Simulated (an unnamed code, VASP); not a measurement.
**Two plane-wave programs on Mg2B3**

INCAR

```
PREC = Accurate
ENCUT = 600
EDIFF = 1E-6
ISMEAR = 0
SIGMA = 0.1
LREAL = False
LASPH = True
NELM = 120
ALGO = Normal
ISIF = 2
LWAVE = False
LCHARG = False
GGA = PE
NBANDS = 14
GGA_COMPAT = False
```

File KPOINTS:

```
Automatic mesh
0
Gamma
  4 4 4
```

File POSCAR:

```
Mg2B3
1.0
    4.0388916800      0.0000000000      0.0000000000
    0.0000000000      4.0388916800      0.0000000000
    0.0000000000      0.0000000000      4.0388916800
Mg B
2 3
Direct
    0.5000000000      0.5000000000      0.5000000000
    0.0000000000      0.0000000000      0.0000000000
    0.0000000000      0.5000000000      0.5000000000
    0.5000000000      0.0000000000      0.5000000000
    0.5000000000      0.5000000000      0.0000000000
```

Input for the unnamed code:

```yaml
crystal:
  lattice:
    - [4.03889168, 0.0, 0.0]
    - [0.0, 4.03889168, 0.0]
    - [0.0, 0.0, 4.03889168]
  atoms:
    - { symbol: Mg, position: [0.5, 0.5, 0.5] }
    - { symbol: Mg, position: [0.0, 0.0, 0.0] }
    - { symbol: B, position: [0.0, 0.5, 0.5] }
    - { symbol: B, position: [0.5, 0.0, 0.5] }
    - { symbol: B, position: [0.5, 0.5, 0.0] }
basis:
  ecutwfc: 420
kpoints:
  mp_grid: { grid: [4, 4, 4] }
hamiltonian:
  xc: pbe
scf:
  occupations: { method: gaussian, width: 0.1 }
  lower_state_search: "off"
output:
  forces: true
  stress: true
  eigenvalues: true
```

Alike in both runs: task single point; functional PBE; k mesh 4 × 4 × 4; occupations gaussian, width 0.1 eV; no spin polarisation.

|  | VASP | unnamed code |
| --- | --- | --- |
| version | VASP 6.6.1 | unnamed code |
| potentials or method | VASP PAW PBE potentials, release 64 (Mg, B) | scalar-relativistic, plane waves, PAW |
| plane-wave cutoff (eV) | 600 | 420 |
| valence electrons in the cell | 13 | 29 |

|  | VASP | unnamed code | unnamed code less VASP |
| --- | --- | --- | --- |
| gap on the k mesh at the Fermi level (eV) | none | none | - |
| pressure (GPa) | 13.3 | 12.9 | -0.37 |

A gap of «none» marks a metal or a gap that the smearing closes. VASP's potentials hold 13 valence electrons a cell and the unnamed code's 29, so a difference there can come from the potentials and not from the codes.

The k mesh is coarse, so the values compare programs but aren't converged.

Cost of the runs:

- unnamed code: 0.85 s of wall time on 1 thread of an Arm Neoverse V2, started by `dft run input.yaml --threads 1 --pin off --max-ram 2560MiB --backend cpu --events-out ev --progress --plain --runs-dir out`.

Each run was timed once on a host shared with other jobs, which can slow it. A run may also have computed things that aren't shown. The unnamed code was a development build.
